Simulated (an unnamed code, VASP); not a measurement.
# One calculation of TiO2, two programs

INCAR

```
ALGO = Normal ; EDIFF = 1E-6
ENCUT = 520 ; GGA = PE
ISIF = 2 ; ISMEAR = 0
LASPH = T ; LCHARG = T
LDAU = T ; LDAUJ = 0 0
LDAUL = 2 -1 ; LDAUPRINT = 1
LDAUTYPE = 2 ; LDAUU = 4 0
LELF = T ; LMAXMIX = 4
LREAL = F ; LVHAR = T
LWAVE = F ; NBANDS = 33
NELM = 150 ; PREC = Accurate
SIGMA = 0.05
```

The input KPOINTS:

```
k-points
0
Gamma
  8 8 8
```

POSCAR

```
TiO2
1.0
   -1.9086496194      1.9086496194      4.8899050332
    1.9086496194     -1.9086496194      4.8899050332
    1.9086496194      1.9086496194     -4.8899050332
Ti O
2 4
Direct
    0.0000000000      0.0000000000      0.0000000000
    0.7500000000      0.2500000000      0.5000000000
    0.2154529329      0.2154529329      0.0000000000
    0.9654529329      0.4654529329      0.5000000000
    0.5345470671      0.0345470671      0.5000000000
    0.7845470671      0.7845470671      0.0000000000
```

Input for the unnamed code:

```yaml
crystal:
  lattice:
    - [-1.9086496194, 1.9086496194, 4.8899050332]
    - [1.9086496194, -1.9086496194, 4.8899050332]
    - [1.9086496194, 1.9086496194, -4.8899050332]
  atoms:
    - { symbol: Ti, position: [0.0, 0.0, 0.0] }
    - { symbol: Ti, position: [0.75, 0.25, 0.5] }
    - { symbol: O, position: [0.2154529329, 0.2154529329, 0.0] }
    - { symbol: O, position: [0.9654529329, 0.4654529329, 0.5] }
    - { symbol: O, position: [0.5345470671, 0.0345470671, 0.5] }
    - { symbol: O, position: [0.7845470671, 0.7845470671, 0.0] }
basis:
  ecutwfc: 520.0
kpoints:
  mp_grid: { grid: [8, 8, 8] }
hamiltonian:
  xc: pbe
  pseudopotentials: { kind: paw, paw: { folder: soft_1 } }
  hubbard: { sites: [{ species: Ti, l: d, u_eff: 4.0 }] }
scf:
  occupations: { method: gaussian, width: 0.05 }
output:
  forces: true
  stress: true
  eigenvalues: true
```

Alike in both runs: task single point; functional PBE; k mesh 8 × 8 × 8; occupations gaussian, width 0.05 eV; no spin polarisation; Hubbard terms Ti d U = 4.0 eV.

```csv
,VASP,unnamed code
version,VASP 6.6.1,unnamed code
potentials or method,"VASP PAW PBE potentials, release 64 (Ti_sv, O)","scalar-relativistic, plane waves, PAW"
plane-wave cutoff (eV),520,520
valence electrons in the cell,48,48
```

|  | VASP | unnamed code | unnamed code less VASP |
| --- | --- | --- | --- |
| gap on the k mesh at the Fermi level (eV) | 2.31 | 2.24 | -0.068 |
| least direct gap on the mesh (eV) | 2.85 | 2.78 | -0.074 |
| pressure (GPa) | 0.7 | -3.3 | -4.01 |
| traceless stress, the component that is largest in VASP (GPa) | -9.73 | -8.04 | +1.688 |
| rms of the force components (eV/Å) | 0.497 | 0.541 | +0.0441 |

The programs project onto different local orbitals, so the same U acts differently, and such runs can settle in different states. Atom by atom the forces differ by 0.044 eV/Å (rms over components).

Cost of the runs:

- unnamed code: 12 s of wall time on 2 threads of an Arm Neoverse V1, started by `dft run input.yaml --threads 2 --pin off --max-ram 4096MiB --backend cpu --events-out ev --progress --plain --runs-dir out`.

Each time is that of a single run on a shared host, so it is rough. A run may also have computed things that aren't shown. The unnamed code was a development build. These times show the scale of the cost.
